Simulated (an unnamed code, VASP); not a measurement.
# CdF2 in VASP and in the unnamed code

```xyz
3
Lattice="0.0000 2.6826 2.6826 2.6826 0.0000 2.6826 2.6826 2.6826 0.0000" Properties=species:S:1:pos:R:3 pbc="T T T"
Cd    0.0000    0.0000    0.0000
F     1.3413    1.3413    1.3413
F     4.0239    4.0239    4.0239
```

Alike in both runs: task single point; functional LDA; k mesh 8 × 8 × 8; no spin polarisation.

|  | VASP | unnamed code |
| --- | --- | --- |
| version | VASP 6.6.1 | unnamed code |
| potentials or method | VASP PAW LDA potentials, release 64 (Cd, F) | plane waves, PAW |
| plane-wave cutoff (eV) | 520 | 420 |
| occupations | gaussian, width 0.01 eV | fixed |
| valence electrons in the cell | 26 | 34 |

```tsv
	VASP	unnamed code	unnamed code less VASP
gap on the k mesh at the Fermi level (eV)	2.84	2.86	+0.015
pressure (GPa)	-3.4	-4.4	-1.05
```

LDA's correlation is that of Perdew and Zunger in VASP and of Perdew and Wang (1992) in the unnamed code. VASP's potentials hold 26 valence electrons a cell and the unnamed code's 34, so a difference there can come from the potentials and not from the codes.

Time and hardware:

|  | VASP | unnamed code |
| --- | --- | --- |
| wall time | not given | 1.8 s |
| run on | 1 core | 2 threads |
| processor | Intel Xeon Platinum 8259CL (Skylake/Cascade Lake) | not recorded |
| launch command | `mpirun -np 1 vasp_std > vasp.out` | `dft run input.yaml --threads 2 --pin off --max-ram 2211MiB --backend cpu --events-out ev --progress --plain --runs-dir out` |

Each time is that of a single run on a shared host, so it is rough. A run may also have computed things that aren't shown. The unnamed code was a development build. These times show the scale of the cost.
